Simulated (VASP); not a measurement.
# HgTe (P3_121) in VASP: a series of runs, part 2 of 2

VASP 6.6.1. The steps go on from the part before.

**3. Single point, PBEsol (biaxial strain in the a-b plane: +2.0 %)**

Input file INCAR:

```
PREC = Accurate
ENCUT = 520
EDIFF = 1E-7
ISMEAR = 0
SIGMA = 0.02
LREAL = False
LASPH = True
NELM = 100
ALGO = Normal
ISIF = 2
LWAVE = False
LCHARG = False
GGA = PS
NBANDS = 36
```

Input file KPOINTS:

```
regular mesh
0
Gamma
  12 12 4
```

Input file POSCAR:

```
HgTe
1.0
    4.6031709958      0.0000000000      0.0000000000
   -2.3015854979      3.9864630204      0.0000000000
    0.0000000000      0.0000000000     10.0344420572
Hg Te
3 3
Direct
    0.3566021729      0.3566021729      0.0000000000
    0.0000000000      0.6433978271      0.6666666667
    0.6433978271      0.0000000000      0.3333333333
    0.4619450379      0.4619450379      0.5000000000
    0.0000000000      0.5380549621      0.1666666667
    0.5380549621      0.0000000000      0.8333333333
```

Potentials or basis: VASP PAW PBE potentials, release 64 (Hg, Te).

Launch:

```sh
> cat potpaw_PBE.64/Hg/POTCAR potpaw_PBE.64/Te/POTCAR > POTCAR
> mpirun -np 1 vasp_std > vasp.out
```

OUTCAR:

```text
PREC = Accurate
   ENCUT = 520
   EDIFF = 1E-7
   ISMEAR = 0
   LREAL = False
   LASPH = True
   NELM = 100
   ISIF = 2
   GGA = PS

 ion  position               nearest neighbor table
   1  0.357  0.357  0.000-   5 2.75   6 2.75   5 3.13   6 3.13   6 3.67   5 3.67
   2  0.000  0.643  0.667-   6 2.75   4 2.75   6 3.13   4 3.13   6 3.67   4 3.67
   3  0.643  0.000  0.333-   5 2.75   4 2.75   5 3.13   4 3.13   5 3.67   4 3.67
   4  0.462  0.462  0.500-   2 2.75   3 2.75   2 3.13   3 3.13   3 3.67   2 3.67
   5  0.000  0.538  0.167-   3 2.75   1 2.75   3 3.13   1 3.13   3 3.67   1 3.67
   6  0.538  0.000  0.833-   2 2.75   1 2.75   2 3.13   1 3.13   2 3.67   1 3.67

  LATTYP: Found a hexagonal cell.
 ALAT       =     4.6031709958
 C/A-ratio  =     2.1798977414

  Lattice vectors:

 A1 = (   4.6031709958,   0.0000000000,   0.0000000000)
 A2 = (  -2.3015854979,   3.9864630204,   0.0000000000)
 A3 = (   0.0000000000,   0.0000000000,  10.0344420572)

Analysis of symmetry for initial positions (statically):
=====================================================================
 Subroutine PRICEL returns:
[... 178 lines left out ...]
  free energy    TOTEN  =       -12.86968899 eV

  energy without entropy =      -12.86968899  energy(sigma->0) =      -12.86968899

 E-fermi :   3.8305     XC(G=0):  -9.5921

 val. band max:        3.6907232560   @ k =   0.0000   0.0000   0.5000
 cond. band min:       3.9908830679   @ k =   0.0000   0.0000   0.0000
 fundamental gap:      0.3001598120
 Fermi energy:         3.8305280676

 k-point     1 :       0.0000    0.0000    0.0000
  band No.  band energies     occupation
      1      -8.4571      2.00000
      2      -7.5353      2.00000
      3      -7.5353      2.00000
      4      -3.6699      2.00000
      5      -3.6699      2.00000
      6      -3.4132      2.00000
[... 925 lines left out ...]
     35       8.7003      0.00000
     36       9.2764      0.00000

 [... further k-points ...]
[... 5 lines left out ...]
  --------------------------------------------------------------------------------------
  -------------------------------------------------------------------------------------
  Total       -1.2008695     -1.2008695     -0.4932616      0.0000000      0.0000000      0.0000000
  in kB      -10.4488459    -10.4488459     -4.2919026      0.0000000      0.0000000      0.0000000
  external PRESSURE =      -8.3965315 kB  Pullay stress =       0.0000000 kB

 VOLUME and BASIS-vectors are now :
 -----------------------------------------------------------------------------
  energy-cutoff  :      520.00
  volume of cell :      184.14
      direct lattice vectors                 reciprocal lattice vectors
     4.603170996  0.000000000  0.000000000     0.217241550  0.125424467  0.000000000
    -2.301585498  3.986463020  0.000000000     0.000000000  0.250848934  0.000000000
     0.000000000  0.000000000 10.034442057     0.000000000  0.000000000  0.099656762

 POSITION                                       TOTAL-FORCE (eV/Angst)
 -----------------------------------------------------------------------------------
      0.82075      1.42158      0.00000         0.002730      0.004729     -0.000000
     -1.48084      2.56488      6.68963         0.002730     -0.004729      0.000000
      2.96167      0.00000      3.34481        -0.005461      0.000000     -0.000000
      1.06321      1.84153      5.01722         0.032669      0.056585     -0.000000
     -1.23838      2.14494      1.67241         0.032669     -0.056585     -0.000000
      2.47676      0.00000      8.36204        -0.065338     -0.000000     -0.000000
 -----------------------------------------------------------------------------------
    total drift:                                0.000001      0.000001     -0.000000

  FREE ENERGIE OF THE ION-ELECTRON SYSTEM (eV)
  ---------------------------------------------------
  free  energy   TOTEN  =       -12.8696889914 eV

  energy  without entropy=      -12.8696889914  energy(sigma->0) =      -12.86968899
```

OSZICAR:

```text
N       E                     dE             d eps       ncg     rms          rms(c)
DAV:   1     0.356051351406E+03    0.35605E+03   -0.23921E+04  4968   0.132E+03
DAV:   2     0.725125741678E+01   -0.34880E+03   -0.33627E+03  5316   0.305E+02
DAV:   3    -0.133000128545E+02   -0.20551E+02   -0.20336E+02  5884   0.720E+01
DAV:   4    -0.135987909240E+02   -0.29878E+00   -0.29825E+00  5856   0.756E+00
DAV:   5    -0.136027008069E+02   -0.39099E-02   -0.39098E-02  5608   0.919E-01    0.125E+01
DAV:   6    -0.128965194943E+02    0.70618E+00   -0.18457E+00  5428   0.118E+01    0.996E+00
DAV:   7    -0.128785970337E+02    0.17922E-01   -0.52300E-01  5404   0.319E+00    0.310E+00
DAV:   8    -0.128702315352E+02    0.83655E-02   -0.63031E-02  5276   0.197E+00    0.967E-01
DAV:   9    -0.128698393868E+02    0.39215E-03   -0.67709E-03  5420   0.647E-01    0.194E-01
DAV:  10    -0.128696800095E+02    0.15938E-03   -0.66799E-04  5360   0.231E-01    0.461E-02
DAV:  11    -0.128696993182E+02   -0.19309E-04   -0.26543E-04  5520   0.103E-01    0.657E-02
DAV:  12    -0.128696889764E+02    0.10342E-04   -0.47059E-05  5260   0.540E-02    0.271E-02
DAV:  13    -0.128696904787E+02   -0.15024E-05   -0.18080E-05  5388   0.232E-02    0.464E-02
DAV:  14    -0.128696888841E+02    0.15946E-05   -0.55167E-06  5188   0.181E-02    0.154E-02
DAV:  15    -0.128696890284E+02   -0.14430E-06   -0.78329E-07  4980   0.325E-03    0.200E-03
DAV:  16    -0.128696889914E+02    0.36981E-07   -0.13916E-08  2744   0.621E-04
   1 F= -.12869689E+02 E0= -.12869689E+02  d E =-.117734E-25
```

stdout:

```text
POSCAR found type information on POSCAR HgTe
 POSCAR found :  2 types and       6 ions
 scaLAPACK will be used
 -----------------------------------------------------------------------------
|                                                                             |
|                                                                             |
|     You enforced a specific xc type in the INCAR file but a different       |
|     I HOPE YOU KNOW WHAT YOU ARE DOING!                                     |
|                                                                             |
 -----------------------------------------------------------------------------

 LDA part: xc-table for (Slater+PW92), standard interpolation
 POSCAR, INCAR and KPOINTS ok, starting setup
 FFT: planning ... GRIDC
 FFT: planning ... GRID_SOFT
 FFT: planning ... GRID
 WAVECAR not read
 entering main loop
```

It took 4.6 min on 1 thread of Intel Xeon 6975P-C (Granite Rapids), shared host; peak memory 0.55 GiB.

Results:

```yaml
Free_energy: -12.8697 eV
Pressure: -0.8 GPa
Largest_force: 0.065 eV/Å
Band_gap_on_the_k_mesh: 0.30 eV, indirect (least direct gap 0.40 eV)
```

Forces on the atoms (eV/Å):
```
Hg   0.003  0.005  0.000
Hg   0.003 -0.005  0.000
Hg  -0.005  0.000  0.000
Te   0.033  0.057  0.000
Te   0.033 -0.057  0.000
Te  -0.065  0.000  0.000
```

Caveat: the cell differs from its parent crystal (biaxial strain in the a-b plane: +2.0 %); the PAW data sets were made with another functional, which shifts forces and pressure a little; spin-orbit coupling is left out, which moves the levels of the heavy elements. A k mesh can miss the band edges.

**4. Single point, PBEsol (biaxial strain in the a-b plane: -2.0 %, then relaxed in part)**

Input file INCAR:

```
ALGO = Normal
EDIFF = 1E-6
ENCUT = 520
GGA = PS
ISIF = 2
ISMEAR = 0
LASPH = True
LCHARG = True
LELF = True
LREAL = False
LVHAR = True
LWAVE = False
NBANDS = 36
NELM = 80
PREC = Accurate
SIGMA = 0.02
```

Input file KPOINTS:

```
k-points
0
Gamma
  12 12 4
```

Input file POSCAR:

```
HgTe
1.0
    4.4226544862      0.0000000000      0.0000000000
   -2.2113272431      3.8301311372      0.0000000000
    0.0000000000      0.0000000000     10.3414160353
Hg Te
3 3
Direct
    0.3550562746      0.3550562746      0.0000000000
    0.0000000000      0.6449437254      0.6666666667
    0.6449437254      0.0000000000      0.3333333333
    0.4518659647      0.4518659647      0.5000000000
    0.0000000000      0.5481340353      0.1666666667
    0.5481340353      0.0000000000      0.8333333333
```

Potentials or basis: VASP PAW PBE potentials, release 64 (Hg, Te).

Launch:

```sh
> cat potpaw_PBE.64/Hg/POTCAR potpaw_PBE.64/Te/POTCAR > POTCAR
> mpirun -np 1 vasp_std > vasp.out
```

OUTCAR:

```text
EDIFF = 1E-6
   ENCUT = 520
   GGA = PS
   ISIF = 2
   ISMEAR = 0
   LASPH = True
   LREAL = False
   NELM = 80
   PREC = Accurate

 ion  position               nearest neighbor table
   1  0.355  0.355  0.000-   6 2.74   5 2.74   6 3.07   5 3.07   5 3.55   6 3.55
   2  0.000  0.645  0.667-   6 2.74   4 2.74   6 3.07   4 3.07   6 3.55   4 3.55
   3  0.645  0.000  0.333-   5 2.74   4 2.74   5 3.07   4 3.07   5 3.55   4 3.55
   4  0.452  0.452  0.500-   3 2.74   2 2.74   3 3.07   2 3.07   2 3.55   3 3.55
   5  0.000  0.548  0.167-   3 2.74   1 2.74   3 3.07   1 3.07   3 3.55   1 3.55
   6  0.548  0.000  0.833-   2 2.74   1 2.74   2 3.07   1 3.07   2 3.55   1 3.55

  LATTYP: Found a hexagonal cell.
 ALAT       =     4.4226544862
 C/A-ratio  =     2.3382826010

  Lattice vectors:

 A1 = (   4.4226544862,   0.0000000000,   0.0000000000)
 A2 = (  -2.2113272431,   3.8301311372,   0.0000000000)
 A3 = (   0.0000000000,   0.0000000000,  10.3414160353)

Analysis of symmetry for initial positions (statically):
=====================================================================
 Subroutine PRICEL returns:
 Original cell was already a primitive cell.

 Routine SETGRP: Setting up the symmetry group for a
 hexagonal supercell.

 Subroutine GETGRP returns: Found  6 space group operations
 (whereof  2 operations were pure point group operations)
 out of a pool of 24 trial point group operations.

The static configuration has the point symmetry C_2 .
 The point group associated with its full space group is D_3 .

Analysis of symmetry for dynamics (positions and initial velocities):
=====================================================================
 Subroutine PRICEL returns:
 Original cell was already a primitive cell.

 Routine SETGRP: Setting up the symmetry group for a
 hexagonal supercell.

 Subroutine GETGRP returns: Found  6 space group operations
 (whereof  2 operations were pure point group operations)
 out of a pool of 24 trial point group operations.

The dynamic configuration has the point symmetry C_2 .
 The point group associated with its full space group is D_3 .

 Subroutine INISYM returns: Found  6 space group operations
 (whereof  2 operations are pure point group operations),
 and found     1 'primitive' translations

----------------------------------------------------------------------------------------

                                     Primitive cell

  volume of cell :     175.1768

  direct lattice vectors                    reciprocal lattice vectors
     4.422654486  0.000000000  0.000000000     0.226108552  0.130543833  0.000000000
    -2.211327243  3.830131137  0.000000000     0.000000000  0.261087666  0.000000000
     0.000000000  0.000000000 10.341416035     0.000000000  0.000000000  0.096698556

  length of vectors
     4.422654486  4.422654486 10.341416035     0.261087666  0.261087666  0.096698556

  position of ions in fractional coordinates (direct lattice)
     0.355056275  0.355056275  0.000000000
     0.000000000  0.644943725  0.666666667
     0.644943725  0.000000000  0.333333333
     0.451865965  0.451865965  0.500000000
     0.000000000  0.548134035  0.166666667
     0.548134035  0.000000000  0.833333333

[... 29 lines left out ...]

 Subroutine IBZKPT returns following result:
 ===========================================

 Found     69 irreducible k-points:

 Following reciprocal coordinates:
            Coordinates               Weight
  0.000000  0.000000  0.000000      1.000000
  0.083333  0.000000  0.000000      6.000000
  0.166667  0.000000  0.000000      6.000000
  0.250000  0.000000  0.000000      6.000000
  0.333333  0.000000  0.000000      6.000000
  0.416667  0.000000  0.000000      6.000000
[... 16 lines left out ...]
  0.166667  0.000000  0.250000      6.000000
  0.000000  0.166667  0.250000      6.000000
 [... further k-points ...]
   k-points           NKPTS =     69   k-points in BZ     NKDIM =     69   number of bands    NBANDS=     36
   number of dos      NEDOS =    301   number of ions     NIONS =      6
   total plane-waves  NPLWV = 103680
   dimension x,y,z NGX =    36 NGY =   36 NGZ =   80
   dimension x,y,z NGXF=    72 NGYF=   72 NGZF=  160
   ions per type =               3   3
   NGX,Y,Z   is equivalent  to a cutoff of  13.53, 13.53, 12.86 a.u.
   NGXF,Y,Z  is equivalent  to a cutoff of  27.06, 27.06, 25.72 a.u.
 SYSTEM =  unknown system
   PREC   = accura    normal or accurate (medium, high low for compatibility)
   ISTART =      0    job   : 0-new  1-cont  2-samecut
   ICHARG =      2    charge: 1-file 2-atom 10-const
   ISPIN  =      1    spin polarized calculation?
   LNONCOLLINEAR =      F non collinear calculations
   LSORBIT =      F    spin-orbit coupling
   LASPH  =      T    aspherical Exc in radial PAW
   ENCUT  =  520.0 eV  38.22 Ry    6.18 a.u.   8.22  8.22 19.23*2*pi/ulx,y,z
   NELM   =     80;   NELMIN=  2; NELMDL= -5     # of ELM steps
   EDIFF  = 0.1E-05   stopping-criterion for ELM
   LREAL  =      F    real-space projection
   EDIFFG = 0.1E-04   stopping-criterion for IOM
   NSW    =      0    number of steps for IOM
   IBRION =     -1    ionic relax: 0-MD 1-quasi-New 2-CG
   NFREE  =      0    steps in history (QN), initial steepest desc. (CG)
   ISIF   =      2    stress and relaxation
   ISYM   =      2    0-nonsym 1-usesym 2-fastsym
   POTIM  = 0.5000    time-step for ionic-motion
   TEBEG  =    0.0;   TEEND  =   0.0 temperature during run
   PSTRESS=    0.0 pullay stress
   NELECT =      54.0000    total number of electrons
   NUPDOWN=      -1.0000    fix difference up-down
   EMIN   =  10.00;   EMAX   =-10.00  energy-range for DOS
   EFERMI =   0.00;   METHOD = LEGACY
   ISMEAR =     0;   SIGMA  =   0.02  broadening in eV -4-tet -1-fermi 0-gaus
   EFERMI_NEDOS =   21; number of points for ismear=-14 and -15
   IALGO  =     38    algorithm
   IMIX   =      4    mixing-type and parameters
     AMIX     =   0.40;   BMIX     =  1.00
     AMIX_MAG =   1.60;   BMIX_MAG =  1.00
  volume/ion in A,a.u.               =      29.20       197.03
  Fermi-wavevector in a.u.,A,eV,Ry     =   1.105895  2.089838 16.639974  1.223004
  Thomas-Fermi vector in A             =   2.242388
   LORBIT       =      0    0 simple, 1 ext, 2 COOP (PROOUT), +10 PAW based schemes
   GGA     = PS    functional components
   LHFCALC =     F    Hartree Fock is set to
   AEXX    =    0.0000 exact exchange contribution
   IVDW    =     0    specifies the selected vdW correction
   LEPSILON=     F    determine dielectric tensor
   LRPA    =     F    only Hartree local field effects (RPA)
 non-spin polarized calculation
 Gauss-broadening in eV      SIGMA  =   0.02
  energy-cutoff  :      520.00
  volume of cell :      175.18
 maximum number of plane-waves:      4750
 NGX is ok and might be reduce to    36
   NGX = 17   NGY = 17   NGZ = 39

 number of electron      54.0000002 magnetization

 Free energy of the ion-electron system (eV)
  ---------------------------------------------------
  ext. energy  EPLUGINS =         0.00000000
  ---------------------------------------------------
  free energy    TOTEN  =       -12.86445960 eV

  energy without entropy =      -12.86445960  energy(sigma->0) =      -12.86445960

 E-fermi :   4.3312     XC(G=0):  -9.8402

 val. band max:        4.2243641060   @ k =   0.0000   0.0000   0.5000
 cond. band min:       4.4634739480   @ k =   0.5000   0.0000   0.0000
 fundamental gap:      0.2391098421
 Fermi energy:         4.3311569784

 k-point     1 :       0.0000    0.0000    0.0000
  band No.  band energies     occupation
      1      -8.1913      2.00000
      2      -7.2758      2.00000
      3      -7.2758      2.00000
      4      -3.3094      2.00000
      5      -3.3094      2.00000
      6      -3.0839      2.00000
[... 925 lines left out ...]
     35       9.3666      0.00000
     36       9.9256      0.00000

 [... further k-points ...]
[... 5 lines left out ...]
  --------------------------------------------------------------------------------------
  -------------------------------------------------------------------------------------
  Total        1.1883154      1.1883154      0.2402209      0.0000000      0.0000000      0.0000000
  in kB       10.8684005     10.8684005      2.1970740      0.0000000      0.0000000      0.0000000
  external PRESSURE =       7.9779583 kB  Pullay stress =       0.0000000 kB

 VOLUME and BASIS-vectors are now :
 -----------------------------------------------------------------------------
  energy-cutoff  :      520.00
  volume of cell :      175.18
      direct lattice vectors                 reciprocal lattice vectors
     4.422654486  0.000000000  0.000000000     0.226108552  0.130543833  0.000000000
    -2.211327243  3.830131137  0.000000000     0.000000000  0.261087666  0.000000000
     0.000000000  0.000000000 10.341416035     0.000000000  0.000000000  0.096698556

 POSITION                                       TOTAL-FORCE (eV/Angst)
 -----------------------------------------------------------------------------------
      0.78515      1.35991      0.00000         0.002789      0.004830     -0.000000
     -1.42618      2.47022      6.89428         0.002789     -0.004830     -0.000000
      2.85236      0.00000      3.44714        -0.005577      0.000000      0.000000
      0.99922      1.73071      5.17071        -0.015031     -0.026034     -0.000000
     -1.21210      2.09943      1.72357        -0.015031      0.026034     -0.000000
      2.42421      0.00000      8.61785         0.030062      0.000000     -0.000000
 -----------------------------------------------------------------------------------
    total drift:                                0.000001      0.000001     -0.000000

  FREE ENERGIE OF THE ION-ELECTRON SYSTEM (eV)
  ---------------------------------------------------
  free  energy   TOTEN  =       -12.8644595973 eV

  energy  without entropy=      -12.8644595973  energy(sigma->0) =      -12.86445960
```

stdout:

```text
POSCAR found type information on POSCAR HgTe
 POSCAR found :  2 types and       6 ions
 scaLAPACK will be used
 -----------------------------------------------------------------------------
|                                                                             |
|                                                                             |
|     You enforced a specific xc type in the INCAR file but a different       |
|     I HOPE YOU KNOW WHAT YOU ARE DOING!                                     |
|                                                                             |
 -----------------------------------------------------------------------------

 LDA part: xc-table for (Slater+PW92), standard interpolation
 POSCAR, INCAR and KPOINTS ok, starting setup
 FFT: planning ... GRIDC
 FFT: planning ... GRID_SOFT
 FFT: planning ... GRID
 WAVECAR not read
 entering main loop
```

It took 7.8 min on 1 thread of Intel Xeon 6975P-C (Granite Rapids), shared host; peak memory 0.54 GiB.

What came out:

| Item | Value |
| --- | --- |
| Free energy | -12.8645 eV |
| Pressure | 0.8 GPa |
| Largest force | 0.030 eV/Å |
| Band gap on the k mesh | 0.24 eV, indirect (least direct gap 0.55 eV) |

Forces in eV/Å, atoms in the order of the input:
```
Hg   0.003  0.005  0.000
Hg   0.003 -0.005  0.000
Hg  -0.006  0.000  0.000
Te  -0.015 -0.026  0.000
Te  -0.015  0.026  0.000
Te   0.030  0.000  0.000
```

Caveat: the cell differs from its parent crystal (biaxial strain in the a-b plane: -2.0 %, then relaxed in part); the PAW data sets were made with another functional, which shifts forces and pressure a little; spin-orbit coupling is left out, which moves the levels of the heavy elements. A k mesh can miss the band edges.

**5. Overview**

```csv
cell,gap on the mesh (eV),pressure (GPa),largest force (eV/Å)
"a = 4.603, b = 4.603, c = 9.973 Å, angles 90.0, 90.0, 120.0°, 6 atoms",0.30,-0.3,0.03
"a = 4.603, b = 4.603, c = 10.034 Å, angles 90.0, 90.0, 120.0°, 6 atoms",0.30,-0.8,0.07
"a = 4.423, b = 4.423, c = 10.341 Å, angles 90.0, 90.0, 120.0°, 6 atoms",0.24,0.8,0.03
```

Alike in all rows: task single point; level PBEsol; potentials or basis VASP PAW PBE potentials, release 64 (Hg, Te); no spin polarisation; k mesh 12 × 12 × 4; cutoff (eV) 520; smearing gaussian 0.02 eV.

Caveats: the PAW data sets were made with another functional, which shifts forces and pressure a little; spin-orbit coupling is left out, which moves the levels of the heavy elements.

Absolute energies hang on the potentials; compare differences alone.
